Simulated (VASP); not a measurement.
Here is a VASP 6.6.1 calculation.

Contents of INCAR:

```
PREC = Accurate
ENCUT = 500
EDIFF = 1E-6
ISMEAR = 0
SIGMA = 0.01
LREAL = F
LASPH = T
NELM = 120
ALGO = Normal
ISIF = 2
LWAVE = F
LCHARG = F
GGA = PE
NBANDS = 26
GGA_COMPAT = F
```

The input KPOINTS:

```
regular mesh
0
Gamma
  6 6 2
```

The input POSCAR:

```
CdS
1.0
    4.1646212284      0.0000000000      0.0000000000
   -2.0823106142      3.6066677809      0.0000000000
    0.0000000000      0.0000000000      6.7659754677
Cd S
2 2
Direct
    0.3333333333      0.6666666667     -0.0009650866
    0.6666666667      0.3333333333      0.4990349134
    0.3333333333      0.6666666667      0.3759650866
    0.6666666667      0.3333333333      0.8759650866
```

Potentials or basis: VASP PAW PBE potentials, release 64 (Cd, S).

Command:

```console
$ cat potpaw_PBE.64/Cd/POTCAR potpaw_PBE.64/S/POTCAR > POTCAR
$ mpirun -np 1 vasp_std > vasp.out
```

Q: Predict the pressure.

A: 1.7 GPa.

Q: Estimate the largest force.

A: 0.003 eV/Å.

Q: What does it give for the band gap on the k mesh?

A: 1.17 eV, direct.

Forces on the atoms (eV/Å):
```
Cd   0.000  0.000  0.003
Cd   0.000  0.000  0.003
S    0.000  0.000 -0.003
S    0.000  0.000 -0.003
```

Caveat: the k points lie up to 0.46 Å⁻¹ apart.

The PBE single point behind this (4 atoms in its input) took 29 s of wall time on one MPI rank of Intel Xeon Platinum 8375C (Ice Lake). The host was shared with other jobs, which can slow a run.
